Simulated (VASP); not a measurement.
# BeZnSe (P4/nmm) in VASP: notebook, part 2 of 2

VASP 6.6.1.

### 3 Single point, PBE

This run uses another cell than the first one, of 20.56 Å³/atom.

Contents of INCAR:

```
SYSTEM = BeZnSe
ALGO = Normal
EDIFF = 1E-6
ENCUT = 600
GGA = PE
GGA_COMPAT = .False.
ISIF = 2
ISMEAR = 0
LASPH = .True.
LCHARG = .False.
LREAL = .False.
LWAVE = .False.
NBANDS = 29
NELM = 120
PREC = Accurate
SIGMA = 0.2
```

Contents of KPOINTS:

```
k-points
0
Gamma
  4 4 3
  0 0 0
```

Contents of POSCAR:

```
BeZnSe
1.0
    3.6964018358      0.0000000000      0.0000000000
    0.0000000000      3.6964018358      0.0000000000
    0.0000000000      0.0000000000      9.0266580590
Be Zn Se
2 2 2
Direct
    0.5000000000      0.5000000000      0.0000000000
    0.0000000000      0.0000000000      0.0000000000
    0.5000000000      0.5000000000      0.5000000000
    0.0000000000      0.0000000000      0.5000000000
    0.5000000000      0.0000000000      0.8521051900
    0.0000000000      0.5000000000      0.1478948100
```

Potentials or basis: VASP PAW PBE potentials, release 64 (Be, Zn, Se).

Command:

```sh
$ cat potpaw_PBE.64/Be/POTCAR potpaw_PBE.64/Zn/POTCAR potpaw_PBE.64/Se/POTCAR > POTCAR
$ mpirun -np 1 vasp_std > vasp.out
```

OUTCAR:

```text
SYSTEM = BeZnSe
   EDIFF = 1E-6
   ENCUT = 600
   GGA = PE
   ISIF = 2
   ISMEAR = 0
   LASPH = .True.
   LREAL = .False.
   NELM = 120
   PREC = Accurate

 ion  position               nearest neighbor table
   1  0.500  0.500  0.000-   5 2.28   6 2.28   5 2.28   6 2.28
   2  0.000  0.000  0.000-   5 2.28   6 2.28   6 2.28   5 2.28
   3  0.500  0.500  0.500-   4 2.61   4 2.61   4 2.61   4 2.61
   4  0.000  0.000  0.500-   3 2.61   3 2.61   3 2.61   3 2.61
   5  0.500  0.000  0.852-   1 2.28   2 2.28   1 2.28   2 2.28
   6  0.000  0.500  0.148-   1 2.28   2 2.28   2 2.28   1 2.28

  LATTYP: Found a simple tetragonal cell.
 ALAT       =     3.6964018358
 C/A-ratio  =     2.4420121134

  Lattice vectors:

 A1 = (   3.6964018358,   0.0000000000,   0.0000000000)
 A2 = (   0.0000000000,   3.6964018358,   0.0000000000)
 A3 = (   0.0000000000,   0.0000000000,   9.0266580590)

Analysis of symmetry for initial positions (statically):
=====================================================================
 Subroutine PRICEL returns:
 Original cell was already a primitive cell.

 Routine SETGRP: Setting up the symmetry group for a
 simple tetragonal supercell.

 Subroutine GETGRP returns: Found 16 space group operations
 (whereof  8 operations were pure point group operations)
 out of a pool of 16 trial point group operations.

The static configuration has the point symmetry D_2d.
 The point group associated with its full space group is D_4h.

Analysis of symmetry for dynamics (positions and initial velocities):
=====================================================================
 Subroutine PRICEL returns:
 Original cell was already a primitive cell.

 Routine SETGRP: Setting up the symmetry group for a
 simple tetragonal supercell.

 Subroutine GETGRP returns: Found 16 space group operations
 (whereof  8 operations were pure point group operations)
 out of a pool of 16 trial point group operations.

The dynamic configuration has the point symmetry D_2d.
 The point group associated with its full space group is D_4h.

 Subroutine INISYM returns: Found 16 space group operations
 (whereof  8 operations are pure point group operations),
 and found     1 'primitive' translations

----------------------------------------------------------------------------------------

                                     Primitive cell

  volume of cell :     123.3347

  direct lattice vectors                    reciprocal lattice vectors
     3.696401836  0.000000000  0.000000000     0.270533358  0.000000000  0.000000000
     0.000000000  3.696401836  0.000000000     0.000000000  0.270533358  0.000000000
     0.000000000  0.000000000  9.026658059     0.000000000  0.000000000  0.110782971

  length of vectors
     3.696401836  3.696401836  9.026658059     0.270533358  0.270533358  0.110782971

  position of ions in fractional coordinates (direct lattice)
     0.500000000  0.500000000  0.000000000
     0.000000000  0.000000000  0.000000000
     0.500000000  0.500000000  0.500000000
     0.000000000  0.000000000  0.500000000
     0.500000000  0.000000000  0.852105190
     0.000000000  0.500000000  0.147894810

[... 38 lines left out ...]
  0.250000  0.000000  0.000000      4.000000
  0.500000  0.000000  0.000000      2.000000
  0.250000  0.250000  0.000000      4.000000
  0.500000  0.250000  0.000000      4.000000
  0.500000  0.500000  0.000000      1.000000
  0.000000  0.000000  0.333333      2.000000
  0.250000  0.000000  0.333333      8.000000
  0.500000  0.000000  0.333333      4.000000
  0.250000  0.250000  0.333333      8.000000
  0.500000  0.250000  0.333333      8.000000
  0.500000  0.500000  0.333333      2.000000
   k-points           NKPTS =     12   k-points in BZ     NKDIM =     12   number of bands    NBANDS=     29
   number of dos      NEDOS =    301   number of ions     NIONS =      6
   total plane-waves  NPLWV =  64800
   dimension x,y,z NGX =    30 NGY =   30 NGZ =   72
   dimension x,y,z NGXF=    60 NGYF=   60 NGZF=  144
   ions per type =               2   2   2
   NGX,Y,Z   is equivalent  to a cutoff of  13.49, 13.49, 13.26 a.u.
   NGXF,Y,Z  is equivalent  to a cutoff of  26.99, 26.99, 26.52 a.u.
 SYSTEM =  BeZnSe
   PREC   = accura    normal or accurate (medium, high low for compatibility)
   ISTART =      0    job   : 0-new  1-cont  2-samecut
   ICHARG =      2    charge: 1-file 2-atom 10-const
   ISPIN  =      1    spin polarized calculation?
   LNONCOLLINEAR =      F non collinear calculations
   LSORBIT =      F    spin-orbit coupling
   LASPH  =      T    aspherical Exc in radial PAW
   ENCUT  =  600.0 eV  44.10 Ry    6.64 a.u.   7.38  7.38 18.03*2*pi/ulx,y,z
   NELM   =    120;   NELMIN=  2; NELMDL= -5     # of ELM steps
   EDIFF  = 0.1E-05   stopping-criterion for ELM
   LREAL  =      F    real-space projection
   EDIFFG = 0.1E-04   stopping-criterion for IOM
   NSW    =      0    number of steps for IOM
   IBRION =     -1    ionic relax: 0-MD 1-quasi-New 2-CG
   NFREE  =      0    steps in history (QN), initial steepest desc. (CG)
   ISIF   =      2    stress and relaxation
   ISYM   =      2    0-nonsym 1-usesym 2-fastsym
   POTIM  = 0.5000    time-step for ionic-motion
   TEBEG  =    0.0;   TEEND  =   0.0 temperature during run
   PSTRESS=    0.0 pullay stress
   NELECT =      40.0000    total number of electrons
   NUPDOWN=      -1.0000    fix difference up-down
   EMIN   =  10.00;   EMAX   =-10.00  energy-range for DOS
   EFERMI =   0.00;   METHOD = LEGACY
   ISMEAR =     0;   SIGMA  =   0.20  broadening in eV -4-tet -1-fermi 0-gaus
   EFERMI_NEDOS =   21; number of points for ismear=-14 and -15
   IALGO  =     38    algorithm
   IMIX   =      4    mixing-type and parameters
     AMIX     =   0.40;   BMIX     =  1.00
     AMIX_MAG =   1.60;   BMIX_MAG =  1.00
  volume/ion in A,a.u.               =      20.56       138.72
  Fermi-wavevector in a.u.,A,eV,Ry     =   1.124777  2.125520 17.213044  1.265123
  Thomas-Fermi vector in A             =   2.261450
   LORBIT       =      0    0 simple, 1 ext, 2 COOP (PROOUT), +10 PAW based schemes
   GGA     = PE    functional components
   LHFCALC =     F    Hartree Fock is set to
   AEXX    =    0.0000 exact exchange contribution
   IVDW    =     0    specifies the selected vdW correction
   LEPSILON=     F    determine dielectric tensor
   LRPA    =     F    only Hartree local field effects (RPA)
 non-spin polarized calculation
 Gauss-broadening in eV      SIGMA  =   0.20
  energy-cutoff  :      600.00
  volume of cell :      123.33
 maximum number of plane-waves:      4165
 NGX is ok and might be reduce to    30
   NGX = 15   NGY = 15   NGZ = 37

 number of electron      40.0000009 magnetization

 Free energy of the ion-electron system (eV)
  ---------------------------------------------------
  ext. energy  EPLUGINS =         0.00000000
  ---------------------------------------------------
  free energy    TOTEN  =       -18.22653135 eV

  energy without entropy =      -18.19564084  energy(sigma->0) =      -18.21108610

 E-fermi :   3.3262     XC(G=0):  -8.9523

 val. band max:        3.3163391374   @ k =   0.2500   0.2500   0.3333
 cond. band min:       3.5665301168   @ k =   0.0000   0.0000   0.0000
 fundamental gap:      0.2501909794
 Fermi energy:         3.3262352865

 k-point     1 :       0.0000    0.0000    0.0000
  band No.  band energies     occupation
      1     -12.6483      2.00000
      2     -11.4187      2.00000
      3      -4.7165      2.00000
      4      -4.4548      2.00000
      5      -4.3657      2.00000
      6      -3.9612      2.00000
[... 373 lines left out ...]
     28       8.6208      0.00000
     29       9.9845      0.00000

------------------------ aborting loop because EDIFF is reached ----------------------------------------

  FORCE on cell =-STRESS in cart. coord.  units (eV):
  Direction    XX          YY          ZZ          XY          YZ          ZX
  --------------------------------------------------------------------------------------
  -------------------------------------------------------------------------------------
  Total        0.0078453      0.0078453      0.1914337      0.0000000      0.0000000      0.0000000
  in kB        0.1019141      0.1019141      2.4868153      0.0000000      0.0000000      0.0000000
  external PRESSURE =       0.8968812 kB  Pullay stress =       0.0000000 kB

 VOLUME and BASIS-vectors are now :
 -----------------------------------------------------------------------------
  energy-cutoff  :      600.00
  volume of cell :      123.33
      direct lattice vectors                 reciprocal lattice vectors
     3.696401836  0.000000000  0.000000000     0.270533358  0.000000000  0.000000000
     0.000000000  3.696401836  0.000000000     0.000000000  0.270533358  0.000000000
     0.000000000  0.000000000  9.026658059     0.000000000  0.000000000  0.110782971

 POSITION                                       TOTAL-FORCE (eV/Angst)
 -----------------------------------------------------------------------------------
      1.84820      1.84820      0.00000         0.000000     -0.000000      0.000000
      0.00000      0.00000      0.00000        -0.000000     -0.000000      0.000000
      1.84820      1.84820      4.51333         0.000000     -0.000000      0.000000
      0.00000      0.00000      4.51333        -0.000000      0.000000      0.000000
      1.84820      0.00000      7.69166        -0.000000     -0.000000     -0.002811
      0.00000      1.84820      1.33500        -0.000000      0.000000      0.002811
 -----------------------------------------------------------------------------------
    total drift:                                0.000000      0.000000      0.000000

  FREE ENERGIE OF THE ION-ELECTRON SYSTEM (eV)
  ---------------------------------------------------
  free  energy   TOTEN  =       -18.2265313512 eV

  energy  without entropy=      -18.1956408405  energy(sigma->0) =      -18.21108610
```

It took 58 s on 1 thread of Intel Xeon 8481C, shared host; peak memory 0.27 GiB.

Results:

```
Free energy            : -18.2265 eV
Pressure               : 0.1 GPa
Band gap on the k mesh : zero (bands 20 and 21 overlap by 1.41 eV)
```

Forces on the atoms (eV/Å):
```
Be   0.000  0.000  0.000
Be   0.000  0.000  0.000
Zn   0.000  0.000  0.000
Zn   0.000  0.000  0.000
Se   0.000  0.000 -0.003
Se   0.000  0.000  0.003
```

Caveat: the k points lie up to 0.42 Å⁻¹ apart, too coarse for converged energies and pressures of a metal.

The gap in the log of VASP goes by the Fermi energy; the results here count the filled bands.